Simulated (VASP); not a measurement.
# TiCO3 (R-3c) in VASP: further runs

TiCO3 is run at these levels: LDA; tasks: single point, relaxation of cell and atoms.

Everything below comes from runs of VASP 6.6.1. Logs are shortened: lines on timing, memory, paths and dates and some standing lists are left out, and cuts for length are marked.

### Step 1. The cell of the first run

It takes space group R-3c (No. 167, trigonal). Conventional cell: a = 4.721 Å, b = 4.721 Å, c = 13.623 Å, α = 90.00°, β = 90.00°, γ = 120.00°. Within 2.7 Å of Ti (site symmetry -3) lie 6 O at 2.06 Å. C (site symmetry 32) has 3 O at 1.31 Å within 1.7 Å. Within 1.7 Å of O (site symmetry 2) lie 1 C at 1.31 Å.

### Step 2. Single point, LDA

Contents of INCAR:

```
ALGO = Normal
EDIFF = 1E-6
ENCUT = 520
GGA = CA
ISIF = 2
ISMEAR = -1
LASPH = T
LCHARG = F
LREAL = F
LWAVE = F
NBANDS = 45
NELM = 80
PREC = Accurate
SIGMA = 0.05
```

Contents of KPOINTS:

```
k-points
0
Gamma
  6 6 6
```

Contents of POSCAR:

```
TiCO3
1.0
    4.7207853551     -0.0000003057     -0.0000001837
   -2.3603924128      4.0883201962     -0.0000013430
    0.0000000002     -2.7255451019      4.5409726305
Ti C O
2 2 6
Direct
    0.0000000000      0.0000000000      0.0000000000
    0.5000000000      0.0000000000      0.5000000000
    0.2500000000      0.5000000000      0.7500000000
    0.7500000000      0.5000000000      0.2500000000
    0.5268047331      0.5000000000      0.7500000000
    0.2500000000      0.7768047331      0.7500000000
    0.9731952669      0.2231952669      0.7500000000
    0.4731952669      0.5000000000      0.2500000000
    0.7500000000      0.2231952669      0.2500000000
    0.0268047331      0.7768047331      0.2500000000
```

Potentials or basis: VASP PAW LDA potentials, release 64 (Ti_sv, C, O).

Run with:

```bash
cat potpaw_LDA.64/Ti_sv/POTCAR potpaw_LDA.64/C/POTCAR potpaw_LDA.64/O/POTCAR > POTCAR
mpirun -np 1 vasp_std > vasp.out
```

OUTCAR:

```text
EDIFF = 1E-6
   ENCUT = 520
   GGA = CA
   ISIF = 2
   ISMEAR = -1
   LASPH = T
   LREAL = F
   NELM = 80
   PREC = Accurate

 ion  position               nearest neighbor table
   1  0.000  0.000  0.000-   8 2.06   5 2.06   9 2.06   6 2.06  10 2.06   7 2.06
   2  0.500  0.000  0.500-   5 2.06   8 2.06  10 2.06   7 2.06   6 2.06   9 2.06
   3  0.250  0.500  0.750-   5 1.31   6 1.31   7 1.31
   4  0.750  0.500  0.250-   8 1.31   9 1.31  10 1.31
   5  0.527  0.500  0.750-   3 1.31   2 2.06   1 2.06
   6  0.250  0.777  0.750-   3 1.31   1 2.06   2 2.06
   7  0.973  0.223  0.750-   3 1.31   2 2.06   1 2.06
   8  0.473  0.500  0.250-   4 1.31   2 2.06   1 2.06
   9  0.750  0.223  0.250-   4 1.31   1 2.06   2 2.06
  10  0.027  0.777  0.250-   4 1.31   2 2.06   1 2.06

  LATTYP: Found a trigonal (rhomboedric) cell.
 ALAT       =     5.2961333568
 COS(alpha) =     0.6027346483

  Lattice vectors:

 A1 = (   0.0000000002,  -2.7255451019,   4.5409726305)
 A2 = (   2.3603929425,   1.3627747886,   4.5409711038)
 A3 = (  -2.3603924126,   1.3627750943,   4.5409712875)

Analysis of symmetry for initial positions (statically):
=====================================================================
 Subroutine PRICEL returns:
 Original cell was already a primitive cell.

 Routine SETGRP: Setting up the symmetry group for a
 trigonal (rhombohedral) supercell.

 Subroutine GETGRP returns: Found 12 space group operations
 (whereof  6 operations were pure point group operations)
 out of a pool of 12 trial point group operations.

The static configuration has the point symmetry S_6 .
 The point group associated with its full space group is D_3d.

Analysis of symmetry for dynamics (positions and initial velocities):
=====================================================================
 Subroutine PRICEL returns:
 Original cell was already a primitive cell.

 Routine SETGRP: Setting up the symmetry group for a
 trigonal (rhombohedral) supercell.

 Subroutine GETGRP returns: Found 12 space group operations
 (whereof  6 operations were pure point group operations)
 out of a pool of 12 trial point group operations.

The dynamic configuration has the point symmetry S_6 .
 The point group associated with its full space group is D_3d.

 Subroutine INISYM returns: Found 12 space group operations
 (whereof  6 operations are pure point group operations),
 and found     1 'primitive' translations
[... 116 lines left out ...]
   NFREE  =      0    steps in history (QN), initial steepest desc. (CG)
   ISIF   =      2    stress and relaxation
   ISYM   =      2    0-nonsym 1-usesym 2-fastsym
   POTIM  = 0.5000    time-step for ionic-motion
   TEBEG  =    0.0;   TEEND  =   0.0 temperature during run
   PSTRESS=    0.0 pullay stress
   NELECT =      68.0000    total number of electrons
   NUPDOWN=      -1.0000    fix difference up-down
   EMIN   =  10.00;   EMAX   =-10.00  energy-range for DOS
   EFERMI =   0.00;   METHOD = LEGACY
   ISMEAR =    -1;   SIGMA  =   0.05  broadening in eV -4-tet -1-fermi 0-gaus
   EFERMI_NEDOS =   21; number of points for ismear=-14 and -15
   IALGO  =     38    algorithm
   IMIX   =      4    mixing-type and parameters
     AMIX     =   0.40;   BMIX     =  1.00
     AMIX_MAG =   1.60;   BMIX_MAG =  1.00
  volume/ion in A,a.u.               =       8.76        59.14
  Fermi-wavevector in a.u.,A,eV,Ry     =   1.504326  2.842763 30.789920  2.262995
  Thomas-Fermi vector in A             =   2.615320
   LORBIT       =      0    0 simple, 1 ext, 2 COOP (PROOUT), +10 PAW based schemes
   GGA     = CA    functional components
   LHFCALC =     F    Hartree Fock is set to
   AEXX    =    0.0000 exact exchange contribution
   IVDW    =     0    specifies the selected vdW correction
   LEPSILON=     F    determine dielectric tensor
   LRPA    =     F    only Hartree local field effects (RPA)
 non-spin polarized calculation
  energy-cutoff  :      520.00
  volume of cell :       87.64
 maximum number of plane-waves:      2380
   NGX = 17   NGY = 17   NGZ = 19

 number of electron      68.0000000 magnetization

 Free energy of the ion-electron system (eV)
  ---------------------------------------------------
  ext. energy  EPLUGINS =         0.00000000
  ---------------------------------------------------
  free energy    TOTEN  =       -88.67546486 eV

  energy without entropy =      -88.61660772  energy(sigma->0) =      -88.64603629

 E-fermi :   8.6709     XC(G=0): -12.3129

 val. band max:        8.6598963981   @ k =   0.1667   0.1667   0.3333
 cond. band min:       8.6711204294   @ k =   0.3333   0.1667   0.1667
 fundamental gap:      0.0112240312
 Fermi energy:         8.6708875780

 k-point     1 :       0.0000    0.0000    0.0000
  band No.  band energies     occupation
      1     -48.6780      2.00000
      2     -48.6625      2.00000
      3     -25.5896      2.00000
      4     -25.4568      2.00000
      5     -25.4300      2.00000
      6     -25.4300      2.00000
[... 1141 lines left out ...]
     44      12.5694      0.00000
     45      13.9760      0.00000

 [... further k-points ...]

------------------------ aborting loop because EDIFF is reached ----------------------------------------

  FORCE on cell =-STRESS in cart. coord.  units (eV):
  Direction    XX          YY          ZZ          XY          YZ          ZX
  --------------------------------------------------------------------------------------
  -------------------------------------------------------------------------------------
  Total        1.3703528      1.3703528      0.1198853      0.0000000     -0.0000004     -0.0000000
  in kB       25.0515755     25.0515755      2.1916369      0.0000000     -0.0000080     -0.0000009
  external PRESSURE =      17.4315959 kB  Pullay stress =       0.0000000 kB

 VOLUME and BASIS-vectors are now :
 -----------------------------------------------------------------------------
  energy-cutoff  :      520.00
  volume of cell :       87.64
      direct lattice vectors                 reciprocal lattice vectors
     4.720785355 -0.000000306 -0.000000184     0.211829172  0.122299635  0.073405677
    -2.360392413  4.088320196 -0.000001343     0.000000022  0.244599298  0.146811371
     0.000000000 -2.725545102  4.540972630     0.000000009  0.000000077  0.220217185

 POSITION                                       TOTAL-FORCE (eV/Angst)
 -----------------------------------------------------------------------------------
      0.00000      0.00000      0.00000        -0.000000     -0.000000      0.000000
      2.36039     -1.36277      2.27049        -0.000000     -0.000000      0.000000
      0.00000      0.00000      3.40573        -0.000000     -0.000000     -0.000000
      2.36039      1.36277      1.13524        -0.000000     -0.000000      0.000000
      1.30674      0.00000      3.40573         0.273511     -0.000000     -0.000000
     -0.65337      1.13167      3.40573        -0.136755      0.236868     -0.000000
      4.06742     -1.13167      3.40573        -0.136756     -0.236867      0.000000
      1.05366      1.36277      1.13524        -0.273511      0.000000      0.000000
      3.01376      0.23111      1.13524         0.136755     -0.236868      0.000000
     -1.70702      2.49444      1.13524         0.136756      0.236867     -0.000000
 -----------------------------------------------------------------------------------
    total drift:                                0.000000      0.000000      0.000000

  FREE ENERGIE OF THE ION-ELECTRON SYSTEM (eV)
  ---------------------------------------------------
  free  energy   TOTEN  =       -88.6754648601 eV

  energy  without entropy=      -88.6166077179  energy(sigma->0) =      -88.64603629
```

OSZICAR:

```text
N       E                     dE             d eps       ncg     rms          rms(c)
DAV:   1     0.874663704987E+03    0.87466E+03   -0.34658E+04  2880   0.172E+03
DAV:   2     0.292327619896E+02   -0.84543E+03   -0.79509E+03  3075   0.506E+02
DAV:   3    -0.927992975409E+02   -0.12203E+03   -0.11781E+03  3912   0.191E+02
DAV:   4    -0.100703876006E+03   -0.79046E+01   -0.76943E+01  4018   0.439E+01
DAV:   5    -0.101109484814E+03   -0.40561E+00   -0.40335E+00  4038   0.791E+00    0.275E+01
DAV:   6    -0.958342219604E+02    0.52753E+01   -0.21985E+02  3784   0.745E+01    0.184E+01
DAV:   7    -0.888777555622E+02    0.69565E+01   -0.25469E+01  3574   0.446E+01    0.867E+00
DAV:   8    -0.887471639786E+02    0.13059E+00   -0.24663E+00  3565   0.680E+00    0.488E+00
DAV:   9    -0.887014584947E+02    0.45705E-01   -0.36789E-01  3822   0.318E+00    0.221E+00
DAV:  10    -0.886755173182E+02    0.25941E-01   -0.12275E-01  3730   0.164E+00    0.202E-01
DAV:  11    -0.886755393662E+02   -0.22048E-04   -0.57937E-03  3562   0.405E-01    0.150E-01
DAV:  12    -0.886754519687E+02    0.87398E-04   -0.69742E-04  4163   0.187E-01    0.357E-02
DAV:  13    -0.886754649080E+02   -0.12939E-04   -0.10439E-04  3596   0.591E-02    0.165E-02
DAV:  14    -0.886754649312E+02   -0.23279E-07   -0.12402E-05  3640   0.211E-02    0.540E-03
DAV:  15    -0.886754648601E+02    0.71147E-07   -0.13886E-06  1789   0.685E-03
   1 F= -.88675465E+02 E0= -.88646036E+02  d E =-.588571E-01
```

stdout:

```text
POSCAR found type information on POSCAR TiC O
 POSCAR found :  3 types and      10 ions
 scaLAPACK will be used
 LDA part: xc-table for (Slater(with rela. corr.)+CA(PZ))
 , standard interpolation
 POSCAR, INCAR and KPOINTS ok, starting setup
 FFT: planning ... GRIDC
 FFT: planning ... GRID_SOFT
 FFT: planning ... GRID
 WAVECAR not read
 entering main loop
```

Run time: 3 min. Hardware: 1 thread of Intel Xeon Platinum 8259CL at 2.50GHz (Skylake/Cascade Lake), shared host; peak memory 0.24 GiB.

What came out:

* Free energy: -88.6755 eV
* Pressure: 1.7 GPa
* Largest force: 0.274 eV/Å
* Band gap on the k mesh: zero (bands 34 and 35 overlap by 0.27 eV)

Forces in eV/Å, atoms in the order of the input:
```
Ti   0.000  0.000  0.000
Ti   0.000  0.000  0.000
C    0.000  0.000  0.000
C    0.000  0.000  0.000
O    0.274  0.000  0.000
O   -0.137  0.237  0.000
O   -0.137 -0.237  0.000
O   -0.274  0.000  0.000
O    0.137 -0.237  0.000
O    0.137  0.237  0.000
```

Caveat: semilocal functionals often make such compounds metallic where correlation or magnetic order opens a gap, which also shifts bond lengths.

[end of part 1 of 2]

The gap in the log of VASP goes by the Fermi energy; the results here count the filled bands.